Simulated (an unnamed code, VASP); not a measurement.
This is a calculation of TePb for the unnamed code.

The input input.yaml:

```yaml
crystal:
  lattice:
    - [0.0, 3.1650427173, 3.1650427173]
    - [3.1650427173, 0.0, 3.1650427173]
    - [3.1650427173, 3.1650427173, 0.0]
  atoms:
    - { symbol: Pb, position: [0.0, 0.0, 0.0] }
    - { symbol: Te, position: [0.5, 0.5, 0.5] }
hamiltonian:
  xc: { exchange: pbe, correlation: pbe, exx: { coeff: 0.25, omega: 0.3 } }
  pseudopotentials: { kind: paw }
kpoints:
  mp_grid: { grid: [4, 4, 4] }
scf:
  occupations: { method: fermi_dirac, width: 0.05 }
output:
  forces: true
  stress: true
  eigenvalues: true
```

Potentials or basis: unnamed-code PAW.

Command:

```sh
$ dft run input.yaml --threads 2 --pin off --max-ram 5632MiB --backend cpu --events-out ev --progress --plain --runs-dir out
```

Q: Translate it to VASP 6.6.1. Potentials there: VASP PAW PBE potentials, release 64 (Pb_d, Te).

A: As run (the cutoff follows the program's own potentials):

POSCAR

```
TePb
1.0
    0.0000000000      3.1650427173      3.1650427173
    3.1650427173      0.0000000000      3.1650427173
    3.1650427173      3.1650427173      0.0000000000
Pb Te
1 1
Direct
    0.0000000000      0.0000000000      0.0000000000
    0.5000000000      0.5000000000      0.5000000000
```

File INCAR.step1:

```
SYSTEM = TePb
PREC = Accurate ; ENCUT = 520
EDIFF = 1E-5 ; ISMEAR = -1
SIGMA = 0.05 ; LREAL = .FALSE.
LASPH = .TRUE. ; NELM = 80
ALGO = Normal ; ISIF = 2
LWAVE = .TRUE. ; LCHARG = .FALSE.
NBANDS = 17 ; GGA = PE
```

INCAR.step2

```
SYSTEM = TePb
PREC = Accurate ; ENCUT = 520
EDIFF = 1E-6 ; ISMEAR = -1
SIGMA = 0.05 ; LREAL = .FALSE.
LASPH = .TRUE. ; NELM = 80
ALGO = Normal ; ISIF = 2
LWAVE = .FALSE. ; LCHARG = .FALSE.
GGA = PE ; LHFCALC = .TRUE.
AEXX = 0.25 ; HFSCREEN = 0.3
PRECFOCK = Normal ; NBANDS = 17
ISTART = 1
```

KPOINTS

```
regular mesh
0
G
  4 4 4
  0 0 0
```

Potentials or basis: VASP PAW PBE potentials, release 64 (Pb_d, Te).

Launch:

```bash
$ cat potpaw_PBE.64/Pb_d/POTCAR potpaw_PBE.64/Te/POTCAR > POTCAR
$ cp INCAR.step1 INCAR
$ mpirun -np 1 vasp_std > vasp.out
$ cp INCAR.step2 INCAR
$ mpirun -np 1 vasp_std > vasp.out
```

Both were run:

|  | VASP | unnamed code | unnamed code less VASP |
| --- | --- | --- | --- |
| gap on the k mesh at the Fermi level (eV) | 0.79 | 0.83 | +0.044 |
| least direct gap on the mesh (eV) | 0.79 | 0.83 | +0.044 |
| pressure (GPa) | 4.4 | 4.6 | +0.25 |

VASP's potentials were made for PBE, not for PBE-based screened hybrid. VASP's potentials hold 20 valence electrons a cell and the unnamed code's 30, so a difference there can come from the potentials and not from the codes.

The k mesh is coarse, so the values compare programs but aren't converged. Neither program's run includes spin-orbit coupling.

How long it took:

- unnamed code: 13 s of wall time on 2 threads of an Arm Neoverse V1, started by `dft run input.yaml --threads 2 --pin off --max-ram 5632MiB --backend cpu --events-out ev --progress --plain --runs-dir out`.

Each run was timed once on a host shared with other jobs, which can slow it. A run may also have computed things that aren't shown. The unnamed code was a development build.
